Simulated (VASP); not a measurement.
# GaN (Cm) in VASP: further runs

GaN is run at these levels: PBE; tasks: single point.

Program: VASP 6.6.1. These are calculated values, not measurements. Logs are shortened: lines on timing, memory, paths and dates and some standing lists are left out, and cuts for length are marked.

## 1. The cell of the first run

It takes space group Cm (No. 8, monoclinic). The conventional cell has a = 5.574 Å, b = 3.218 Å, c = 10.527 Å, α = 90.00°, β = 95.06°, γ = 90.00°. Within 2.6 Å of Ga (site symmetry m) lie 4 N at 1.97 to 1.98 Å. Within 2.6 Å of Ga (site symmetry m) lie 4 N at 1.97 to 1.98 Å. Within 2.6 Å of Ga (site symmetry m) lie 4 N at 1.97 to 2.18 Å. Within 2.6 Å of Ga (site symmetry m) lie 4 N at 1.97 to 1.98 Å. Within 2.6 Å of N (site symmetry m) lie 4 Ga at 1.97 to 1.98 Å. N (site symmetry m) has 4 Ga at 1.97 to 1.98 Å within 2.6 Å. Within 2.6 Å of N (site symmetry m) lie 4 Ga at 1.97 to 2.18 Å. N (site symmetry m) has 4 Ga at 1.97 to 1.98 Å within 2.6 Å.

## 2. Single point, PBE

INCAR

```
  PREC = Accurate
  ENCUT = 520
  EDIFF = 1E-6
  ISMEAR = 0
  SIGMA = 0.05
  LREAL = F
  LASPH = T
  NELM = 80
  ALGO = Normal
  ISIF = 2
  LWAVE = F
  LCHARG = F
  GGA = PE
  NBANDS = 46
```

KPOINTS

```
regular mesh
0
Gamma
  10 10 3
```

POSCAR

```
GaN
1.0
   -3.2184289111      0.0000000000      0.0000000000
   -1.6092144555     -2.7872411973      0.0000000000
   -4.0228752174     -2.3226080897     10.4860608832
Ga N
4 4
Direct
    0.2034919909      0.2034919909      0.1558158435
   -0.2131580091     -0.2131580091      0.6558158435
   -0.0881496757     -0.0881496757      0.9058158435
    0.3285003243      0.3285003243      0.4058158435
   -0.3701253243     -0.3701253243      0.8441841565
    0.0465246757      0.0465246757      0.3441841565
    0.5881830091      0.5881830091      0.0941841565
    0.1715330091      0.1715330091      0.5941841565
```

Potentials or basis: VASP PAW PBE potentials, release 64 (Ga_d, N).

On the command line:

```
$ cat potpaw_PBE.64/Ga_d/POTCAR potpaw_PBE.64/N/POTCAR > POTCAR
$ mpirun -np 1 vasp_std > vasp.out
```

OUTCAR:

```text
PREC = Accurate
   ENCUT = 520
   EDIFF = 1E-6
   ISMEAR = 0
   LREAL = F
   LASPH = T
   NELM = 80
   ISIF = 2
   GGA = PE

 ion  position               nearest neighbor table
   1  0.203  0.203  0.156-   7 1.97   7 1.97   7 1.97   6 1.98
   2  0.787  0.787  0.656-   8 1.97   8 1.97   8 1.97   5 1.98
   3  0.912  0.912  0.906-   5 1.97   5 1.97   5 1.97   7 2.18
   4  0.329  0.329  0.406-   6 1.97   6 1.97   6 1.97   8 1.98
   5  0.630  0.630  0.844-   3 1.97   3 1.97   3 1.97   2 1.98
   6  0.047  0.047  0.344-   4 1.97   4 1.97   4 1.97   1 1.98
   7  0.588  0.588  0.094-   1 1.97   1 1.97   1 1.97   3 2.18
   8  0.172  0.172  0.594-   2 1.97   2 1.97   2 1.97   4 1.98

  LATTYP: Found a base centered monoclinic cell.
 ALAT       =     5.5744823945
 B/A-ratio  =     0.5773502692
 C/A-ratio  =     1.8884543931
 COS(beta)  =    -0.0882732464

  Lattice vectors:

 A1 = (  -3.2184289111,   0.0000000000,   0.0000000000)
 A2 = (  -1.6092144555,  -2.7872411973,   0.0000000000)
 A3 = (   0.8047681492,   0.4646331076,  10.4860608832)

Analysis of symmetry for initial positions (statically):
=====================================================================
 Subroutine PRICEL returns:
 Original cell was already a primitive cell.

 Routine SETGRP: Setting up the symmetry group for a
 base centered monoclinic supercell.

 Subroutine GETGRP returns: Found  2 space group operations
 (whereof  2 operations were pure point group operations)
 out of a pool of  4 trial point group operations.

The static configuration has the point symmetry C_1h.

Analysis of symmetry for dynamics (positions and initial velocities):
=====================================================================
 Subroutine PRICEL returns:
 Original cell was already a primitive cell.

 Routine SETGRP: Setting up the symmetry group for a
 base centered monoclinic supercell.

 Subroutine GETGRP returns: Found  2 space group operations
 (whereof  2 operations were pure point group operations)
 out of a pool of  4 trial point group operations.

The dynamic configuration has the point symmetry C_1h.

 Subroutine INISYM returns: Found  2 space group operations
 (whereof  2 operations are pure point group operations),
 and found     1 'primitive' translations

----------------------------------------------------------------------------------------

                                     Primitive cell

  volume of cell :      94.0656

  direct lattice vectors                    reciprocal lattice vectors
    -3.218428911  0.000000000  0.000000000    -0.310710607  0.179388852 -0.079467401
    -1.609214456 -2.787241197  0.000000000     0.000000000 -0.358777705 -0.079467401
    -4.022875217 -2.322608090 10.486060883     0.000000000  0.000000000  0.095364695

  length of vectors
     3.218428911  3.218428911 11.468892981     0.367473141  0.367473141  0.095364695

  position of ions in fractional coordinates (direct lattice)
     0.203491991  0.203491991  0.155815844
     0.786841991  0.786841991  0.655815844
     0.911850324  0.911850324  0.905815844
     0.328500324  0.328500324  0.405815844
     0.629874676  0.629874676  0.844184156
     0.046524676  0.046524676  0.344184156
     0.588183009  0.588183009  0.094184156
     0.171533009  0.171533009  0.594184156

  ion indices of the primitive-cell ions
   primitive index   ion index
                 1           1
                 2           2
                 3           3
                 4           4
                 5           5
                 6           6
                 7           7
                 8           8

----------------------------------------------------------------------------------------

 KPOINTS: regular mesh

Automatic generation of k-mesh.
 Grid dimensions read from file:
 generate k-points for:   10   10    3

 Generating k-lattice:

  Cartesian coordinates                     Fractional coordinates (reciprocal lattice)
    -0.031071061  0.017938885 -0.007946740     0.100000000  0.000000000  0.000000000
     0.000000000 -0.035877770 -0.007946740     0.000000000  0.100000000  0.000000000
     0.000000000  0.000000000  0.031788232     0.000000000  0.000000000  0.333333333

  Length of vectors
     0.036747314  0.036747314  0.031788232

  Shift w.r.t. Gamma in fractional coordinates (k-lattice)
     0.000000000  0.000000000  0.000000000

 Subroutine IBZKPT returns following result:
 ===========================================

 Found     86 irreducible k-points:

 Following reciprocal coordinates:
            Coordinates               Weight
  0.000000  0.000000  0.000000      1.000000
  0.100000  0.000000  0.000000      4.000000
  0.200000  0.000000  0.000000      4.000000
  0.300000  0.000000  0.000000      4.000000
  0.400000  0.000000  0.000000      4.000000
  0.500000 -0.000000  0.000000      2.000000
[... 16 lines left out ...]
  0.300000  0.300000  0.000000      2.000000
  0.400000  0.300000  0.000000      4.000000
 [... further k-points ...]
   k-points           NKPTS =     86   k-points in BZ     NKDIM =     86   number of bands    NBANDS=     46
   number of dos      NEDOS =    301   number of ions     NIONS =      8
   total plane-waves  NPLWV =  51840
   dimension x,y,z NGX =    24 NGY =   24 NGZ =   90
   dimension x,y,z NGXF=    48 NGYF=   48 NGZF=  180
   ions per type =               4   4
   NGX,Y,Z   is equivalent  to a cutoff of  12.40, 12.40, 13.05 a.u.
   NGXF,Y,Z  is equivalent  to a cutoff of  24.79, 24.79, 26.09 a.u.
 SYSTEM =  unknown system
   PREC   = accura    normal or accurate (medium, high low for compatibility)
   ISTART =      0    job   : 0-new  1-cont  2-samecut
   ICHARG =      2    charge: 1-file 2-atom 10-const
   ISPIN  =      1    spin polarized calculation?
   LNONCOLLINEAR =      F non collinear calculations
   LSORBIT =      F    spin-orbit coupling
   LASPH  =      T    aspherical Exc in radial PAW
   ENCUT  =  520.0 eV  38.22 Ry    6.18 a.u.   5.98  5.98 21.32*2*pi/ulx,y,z
   NELM   =     80;   NELMIN=  2; NELMDL= -5     # of ELM steps
   EDIFF  = 0.1E-05   stopping-criterion for ELM
   LREAL  =      F    real-space projection
   EDIFFG = 0.1E-04   stopping-criterion for IOM
   NSW    =      0    number of steps for IOM
   IBRION =     -1    ionic relax: 0-MD 1-quasi-New 2-CG
   NFREE  =      0    steps in history (QN), initial steepest desc. (CG)
   ISIF   =      2    stress and relaxation
   ISYM   =      2    0-nonsym 1-usesym 2-fastsym
   POTIM  = 0.5000    time-step for ionic-motion
   TEBEG  =    0.0;   TEEND  =   0.0 temperature during run
   PSTRESS=    0.0 pullay stress
   NELECT =      72.0000    total number of electrons
   NUPDOWN=      -1.0000    fix difference up-down
   EMIN   =  10.00;   EMAX   =-10.00  energy-range for DOS
   EFERMI =   0.00;   METHOD = LEGACY
   ISMEAR =     0;   SIGMA  =   0.05  broadening in eV -4-tet -1-fermi 0-gaus
   EFERMI_NEDOS =   21; number of points for ismear=-14 and -15
   IALGO  =     38    algorithm
   IMIX   =      4    mixing-type and parameters
     AMIX     =   0.40;   BMIX     =  1.00
     AMIX_MAG =   1.60;   BMIX_MAG =  1.00
  volume/ion in A,a.u.               =      11.76        79.35
  Fermi-wavevector in a.u.,A,eV,Ry     =   1.497529  2.829920 30.512351  2.242595
  Thomas-Fermi vector in A             =   2.609406
   LORBIT       =      0    0 simple, 1 ext, 2 COOP (PROOUT), +10 PAW based schemes
   GGA     = PE    functional components
   LHFCALC =     F    Hartree Fock is set to
   AEXX    =    0.0000 exact exchange contribution
   IVDW    =     0    specifies the selected vdW correction
   LEPSILON=     F    determine dielectric tensor
   LRPA    =     F    only Hartree local field effects (RPA)
 non-spin polarized calculation
 Gauss-broadening in eV      SIGMA  =   0.05
  energy-cutoff  :      520.00
  volume of cell :       94.07
 maximum number of plane-waves:      2570
   NGX = 11   NGY = 11   NGZ = 43

 number of electron      71.9999981 magnetization

 Free energy of the ion-electron system (eV)
  ---------------------------------------------------
  ext. energy  EPLUGINS =         0.00000000
  ---------------------------------------------------
  free energy    TOTEN  =       -47.88554695 eV

  energy without entropy =      -47.88554695  energy(sigma->0) =      -47.88554695

 E-fermi :   5.5408     XC(G=0): -11.5438

 val. band max:        5.3384746879   @ k =   0.0000   0.0000   0.0000
 cond. band min:       6.4657532226   @ k =   0.0000   0.0000   0.0000
 fundamental gap:      1.1272785347
 Fermi energy:         5.5407934790

 k-point     1 :       0.0000    0.0000    0.0000
  band No.  band energies     occupation
      1     -10.7431      2.00000
      2     -10.2583      2.00000
      3     -10.0737      2.00000
      4      -9.7451      2.00000
      5      -8.7481      2.00000
      6      -8.7019      2.00000
[... 38 lines left out ...]
     45      14.8458      0.00000
     46      14.9571      0.00000

 k-point     2 :       0.1000    0.0000    0.0000
  band No.  band energies     occupation
      1     -10.6524      2.00000
      2     -10.2152      2.00000
      3     -10.0121      2.00000
      4      -9.7162      2.00000
      5      -8.7382      2.00000
      6      -8.6930      2.00000
[... 38 lines left out ...]
     45      14.3677      0.00000
     46      15.1634      0.00000

 k-point     3 :       0.2000    0.0000    0.0000
  band No.  band energies     occupation
      1     -10.4298      2.00000
      2     -10.0954      2.00000
      3      -9.8860      2.00000
      4      -9.6460      2.00000
      5      -8.7126      2.00000
      6      -8.6674      2.00000
[... 38 lines left out ...]
     45      14.1932      0.00000
     46      14.9002      0.00000

 k-point     4 :       0.3000    0.0000    0.0000
  band No.  band energies     occupation
      1     -10.2102      2.00000
      2      -9.9526      2.00000
      3      -9.7774      2.00000
      4      -9.5728      2.00000
      5      -8.6908      2.00000
      6      -8.6591      2.00000
[... 920 lines left out ...]
     45      13.4423      0.00000
     46      14.2414      0.00000

 k-point    23 :       0.3000    0.3000    0.0000
  band No.  band energies     occupation
      1     -10.2050      2.00000
      2      -9.9659      2.00000
      3      -9.7788      2.00000
      4      -9.5773      2.00000
      5      -8.6337      2.00000
      6      -8.6331      2.00000
[... 38 lines left out ...]
     45      13.9927      0.00000
     46      14.9164      0.00000

 k-point    24 :       0.4000    0.3000    0.0000
  band No.  band energies     occupation
      1     -10.1272      2.00000
      2      -9.8835      2.00000
      3      -9.7322      2.00000
      4      -9.5426      2.00000
      5      -8.6506      2.00000
      6      -8.6004      2.00000
[... 38 lines left out ...]
     45      13.9691      0.00000
     46      14.4771      0.00000

 [... further k-points ...]
[... 5 lines left out ...]
  --------------------------------------------------------------------------------------
  -------------------------------------------------------------------------------------
  Total       -1.1990221     -0.7860609      0.9040661     -0.3576348     -1.9281560     -3.3396634
  in kB      -20.4224066    -13.3886242     15.3985541     -6.0914342    -32.8414183    -56.8829926
  external PRESSURE =      -6.1374922 kB  Pullay stress =       0.0000000 kB

 VOLUME and BASIS-vectors are now :
 -----------------------------------------------------------------------------
  energy-cutoff  :      520.00
  volume of cell :       94.07
      direct lattice vectors                 reciprocal lattice vectors
    -3.218428911  0.000000000  0.000000000    -0.310710607  0.179388852 -0.079467401
    -1.609214456 -2.787241197  0.000000000     0.000000000 -0.358777705 -0.079467401
    -4.022875217 -2.322608090 10.486060883     0.000000000  0.000000000  0.095364695

 POSITION                                       TOTAL-FORCE (eV/Angst)
 -----------------------------------------------------------------------------------
     -1.60921     -0.92908      1.63389         0.106897      0.061717      0.205429
     -6.43686     -3.71632      6.87692         0.085870      0.049577     -0.213670
     -8.04607     -4.64540      9.49844         0.801604      0.462806      0.422056
     -3.21843     -1.85816      4.25541        -0.010900     -0.006293     -0.160815
     -6.43686     -3.71632      8.85217         0.404364      0.233460     -0.227027
     -1.60921     -0.92908      3.60914        -0.075437     -0.043553      0.185765
     -3.21843     -1.85816      0.98762        -1.326103     -0.765626     -0.336793
     -3.21843     -1.85816      6.23065         0.013705      0.007913      0.125053
 -----------------------------------------------------------------------------------
    total drift:                               -0.001283     -0.000741      0.000418

  FREE ENERGIE OF THE ION-ELECTRON SYSTEM (eV)
  ---------------------------------------------------
  free  energy   TOTEN  =       -47.8855469489 eV

  energy  without entropy=      -47.8855469489  energy(sigma->0) =      -47.88554695
```

Run time: 5.5 min. Hardware: 1 thread of Intel Xeon Platinum 8488C (Sapphire Rapids), shared host; peak memory 0.4 GiB.

What came out:

* Free energy: -47.8855 eV
* Pressure: -0.6 GPa
* Largest force: 1.568 eV/Å
* Band gap on the k mesh: 1.13 eV, direct

Forces in eV/Å, atoms in the order of the input:
```
Ga   0.107  0.062  0.205
Ga   0.086  0.050 -0.214
Ga   0.802  0.463  0.422
Ga  -0.011 -0.006 -0.161
N    0.404  0.233 -0.227
N   -0.075 -0.044  0.186
N   -1.326 -0.766 -0.337
N    0.014  0.008  0.125
```

Stress tensor (GPa, compression positive):
```
-2.04 -0.61 -5.69
-0.61 -1.34 -3.28
-5.69 -3.28  1.54
```

Caveat: forces of over 1 eV/Å act on the atoms, so gaps and moduli don't describe the material at rest. A hybrid or GW would open this gap; PBE tends to underestimate it.

## 3. Single point, PBE

INCAR

```
PREC = Accurate ; ENCUT = 520
EDIFF = 1E-6 ; ISMEAR = 0
SIGMA = 0.05 ; LREAL = F
LASPH = T ; NELM = 80
ALGO = Normal ; ISIF = 2
LWAVE = F ; LCHARG = F
GGA = PE ; NBANDS = 46
```

KPOINTS is that of step 2.

POSCAR

```
GaN
1.0
   -3.2184289111      0.0000000000      0.0000000000
   -1.6092144555     -2.7872411973      0.0000000000
   -0.4021426924     -0.2321771917     10.4860608832
Ga N
4 4
Direct
    0.3203538736      0.3203538736      0.1558158435
    0.2787038736      0.2787038736      0.6558158435
    0.5912122069      0.5912122069      0.9058158435
    0.6328622069      0.6328622069      0.4058158435
    0.2630127931      0.2630127931      0.8441841565
    0.3046627931      0.3046627931      0.3441841565
    0.6588211264      0.6588211264      0.0941841565
    0.6171711264      0.6171711264      0.5941841565
```

Potentials or basis: VASP PAW PBE potentials, release 64 (Ga_d, N).

On the command line:

```
$ cat potpaw_PBE.64/Ga_d/POTCAR potpaw_PBE.64/N/POTCAR > POTCAR
$ mpirun -np 1 vasp_std > vasp.out
```

Wall time 4.7 min (1 thread of Intel Xeon Platinum 8488C (Sapphire Rapids), shared host); peak memory 0.38 GiB.

It converged, with:

| Property | Result |
| --- | --- |
| Free energy | -48.4687 eV |
| Pressure | -0.3 GPa |
| Largest force | 0.688 eV/Å |
| Band gap on the k mesh | 1.57 eV, direct |

Forces in eV/Å, atoms in the order of the input:
```
Ga   0.167  0.096  0.091
Ga  -0.030 -0.017 -0.052
Ga  -0.570 -0.329  0.200
Ga   0.009  0.005 -0.046
N   -0.084 -0.049 -0.005
N    0.027  0.016  0.051
N    0.482  0.278 -0.275
N    0.000  0.000  0.037
```

Stress tensor (GPa, compression positive):
```
-0.89 -0.88  2.89
-0.88  0.12  1.67
 2.89  1.67 -0.08
```

Levels at points of the mesh, in eV from the valence-band top:
| k point | band 32 | band 33 | band 34 | band 35 | band 36 | band 37 | band 38 | band 39 | band 40 | band 41 |
| --- | --- | --- | --- | --- | --- | --- | --- | --- | --- | --- |
| (0.00, 0.00, 0.00) | -0.55 | -0.53 | -0.19 | -0.05 | 0.00 | 1.57 | 3.89 | 3.97 | 4.00 | 8.02 |
| (0.50, 0.00, 0.00) | -2.04 | -1.90 | -1.88 | -1.65 | -1.05 | 3.93 | 4.19 | 4.88 | 5.21 | 6.11 |
| (0.50, 0.50, 0.00) | -2.08 | -1.96 | -1.92 | -1.68 | -1.03 | 4.08 | 4.44 | 5.07 | 5.25 | 5.29 |

## 4. Single point, PBE

INCAR

```
PREC = Accurate
ENCUT = 520
EDIFF = 1E-7
ISMEAR = 0
SIGMA = 0.05
LREAL = F
LASPH = T
NELM = 100
ALGO = Normal
ISIF = 2
LWAVE = F
LCHARG = T
GGA = PE
LELF = T
LVHAR = T
NBANDS = 46
```

KPOINTS is that of step 3.

POSCAR

```
GaN
1.0
   -3.2184289111      0.0000000000      0.0000000000
   -1.6092144555     -2.7872411973      0.0000000000
   -0.8047681492     -0.4646331076     10.4860608832
Ga N
4 4
Direct
    0.3073588322      0.3073588322      0.1558158435
    0.2240088322      0.2240088322      0.6558158435
    0.5156671656      0.5156671656      0.9058158435
    0.5990171656      0.5990171656      0.4058158435
    0.1926078344      0.1926078344      0.8441841565
    0.2759578344      0.2759578344      0.3441841565
    0.6509661678      0.6509661678      0.0941841565
    0.5676161678      0.5676161678      0.5941841565
```

On the command line:

```
$ cat potpaw_PBE.64/Ga_d/POTCAR potpaw_PBE.64/N/POTCAR > POTCAR
$ mpirun -np 1 vasp_std > vasp.out
```

Run time: 6.9 min. Hardware: 1 thread of Intel Xeon 6975P-C (Granite Rapids), shared host; peak memory 0.37 GiB.

Results (log left out):

```
Free energy            : -47.9706 eV
Pressure               : -0.8 GPa
Largest force          : 1.191 eV/Å
Band gap on the k mesh : 1.31 eV, direct
```

Forces in eV/Å, atoms in the order of the input:
```
Ga   0.331  0.191  0.349
Ga  -0.029 -0.017 -0.158
Ga  -1.013 -0.585  0.223
Ga   0.014  0.008 -0.150
N   -0.037 -0.021  0.036
N    0.029  0.017  0.166
N    0.700  0.404 -0.582
N    0.006  0.003  0.116
```

Stress tensor (GPa, compression positive):
```
-2.72 -2.06  4.30
-2.06 -0.34  2.48
 4.30  2.48  0.70
```

Levels at points of the mesh, in eV from the valence-band top:
| k point | band 33 | band 34 | band 35 | band 36 | band 37 | band 38 | band 39 | band 40 |
| --- | --- | --- | --- | --- | --- | --- | --- | --- |
| (0.00, 0.00, 0.00) | -0.50 | -0.26 | -0.08 | 0.00 | 1.31 | 3.63 | 3.88 | 3.95 |
| (0.50, 0.00, 0.00) | -1.96 | -1.79 | -1.44 | -1.10 | 3.16 | 4.10 | 4.85 | 5.03 |
| (0.50, 0.50, 0.00) | -2.06 | -1.94 | -1.38 | -1.09 | 3.35 | 4.48 | 4.82 | 5.11 |

Caveat: forces of over 1 eV/Å act on the atoms, so gaps and moduli don't describe the material at rest.

## 5. The runs side by side

| cell | gap on the mesh (eV) | pressure (GPa) | largest force (eV/Å) |
| --- | --- | --- | --- |
| a = 3.218, b = 3.218, c = 11.469 Å, angles 69.5, 69.5, 60.0°, 8 atoms | 1.13 | -0.6 | 1.57 |
| a = 3.218, b = 3.218, c = 10.496 Å, angles 87.8, 87.8, 60.0°, 8 atoms | 1.57 | -0.3 | 0.69 |
| a = 3.218, b = 3.218, c = 10.527 Å, angles 85.6, 85.6, 60.0°, 8 atoms | 1.31 | -0.8 | 1.19 |

Alike in all rows: task single point; level PBE; potentials or basis VASP PAW PBE potentials, release 64 (Ga_d, N); no spin polarisation; k mesh 10 × 10 × 3; cutoff (eV) 520; smearing gaussian 0.05 eV.

Caveats: forces of over 1 eV/Å act on the atoms, so gaps and moduli don't describe the material at rest (some runs).

Total energies depend on the potentials used, so only differences within one code and one set of settings carry meaning.
